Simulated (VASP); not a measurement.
## Zr: single point with PBEsol+D4

Crystal: Zr.

```
CELL_PARAMETERS angstrom
3.17330 0.00000 0.00000
-1.58665 2.74816 0.00000
0.00000 0.00000 5.10737
ATOMIC_POSITIONS crystal
Zr 0.33333 0.66667 0.25000
Zr 0.66667 0.33333 0.75000
```

| Quantity | Value |
| --- | --- |
| Program | VASP 6.6.1 |
| Task | single point |
| Functional | PBEsol |
| Dispersion | D4 |
| Potentials or basis | VASP PAW PBE potentials, release 64 (Zr_sv) |
| Cutoff | 500 eV |
| k mesh | 15 × 15 × 8 |
| Occupations | gaussian, width 0.1 eV |
| Spin | no spin polarisation |
| Dipole correction | no |
| Further INCAR settings | ALGO = Normal; EDIFF = 1e-06; NBANDS = 19 |

| Property | Result |
| --- | --- |
| Pressure | 0.0 GPa |
| Band gap on the k mesh | zero (bands 12 and 13 overlap by 1.33 eV) |
| Dispersion energy per atom | -0.125 eV |

Levels at points of the mesh, in eV from the Fermi level:
| k point | band 8 | band 9 | band 10 | band 11 | band 12 | band 13 | band 14 | band 15 | band 16 | band 17 |
| --- | --- | --- | --- | --- | --- | --- | --- | --- | --- | --- |
| (0.00, 0.00, 0.00) | -26.13 | -5.77 | -3.18 | 0.86 | 0.86 | 0.92 | 1.26 | 1.58 | 1.58 | 2.27 |
| (0.00, 0.00, 0.50) | -26.21 | -4.02 | -4.02 | -0.02 | -0.02 | 0.78 | 0.78 | 0.78 | 0.78 | 4.13 |

It took 98 s on 1 thread of Intel(R) Xeon(R) Processor (Emerald Rapids), with other jobs on the host, peak memory 0.22 GiB.

Caveat: the PAW data sets were made with another functional, which shifts forces and pressure a little.
